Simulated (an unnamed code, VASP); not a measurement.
HfTeS: VASP beside the unnamed code

```
CELL_PARAMETERS angstrom
3.80411 0.00000 0.00000
-1.90205 3.29445 0.00000
0.00000 0.00000 30.89109
ATOMIC_POSITIONS crystal
Hf 0.00000 0.00000 0.29769
S 0.33333 0.66667 0.33930
Te 0.66667 0.33333 0.23704
```

Change from the starting cell: hydrostatic strain -0.5%.

Alike in both runs: task single point; functional r2SCAN; k mesh 12 × 12 × 1; occupations fermi-dirac, width 0.02 eV; no spin polarisation.

```csv
,VASP,unnamed code
version,VASP 6.6.1,unnamed code
potentials or method,"VASP PAW PBE potentials, release 64 (Hf_pv, S, Te)","plane waves, PAW"
plane-wave cutoff (eV),520,500
valence electrons in the cell,22,48
```

```tsv
	VASP	unnamed code	unnamed code less VASP
rms of the force components (eV/Å)	0.027	0.001	-0.0262
```

VASP's potentials were made for PBE, not for r2SCAN. Atom by atom the forces differ by 0.028 eV/Å (rms over components). VASP's potentials hold 22 valence electrons a cell and the unnamed code's 48, so a difference there can come from the potentials and not from the codes.

Neither program's run includes spin-orbit coupling.

Cost of the runs:

|  | VASP | unnamed code |
| --- | --- | --- |
| wall time | not given | 41 s |
| run on | 1 core | 4 threads |
| processor | Intel Xeon Platinum 8259CL (Skylake/Cascade Lake) | Intel Xeon at 2.5 GHz (Skylake/Cascade Lake) |
| launch command | `mpirun -np 1 vasp_std > vasp.out` | `dft run input.yaml --threads 4 --pin off --max-ram 5529MiB --backend cpu --events-out ev --progress --plain --runs-dir out` |

Each time is that of a single run on a host shared with other jobs, which can slow it. A run may also have computed things that aren't shown. The unnamed code was a development build.
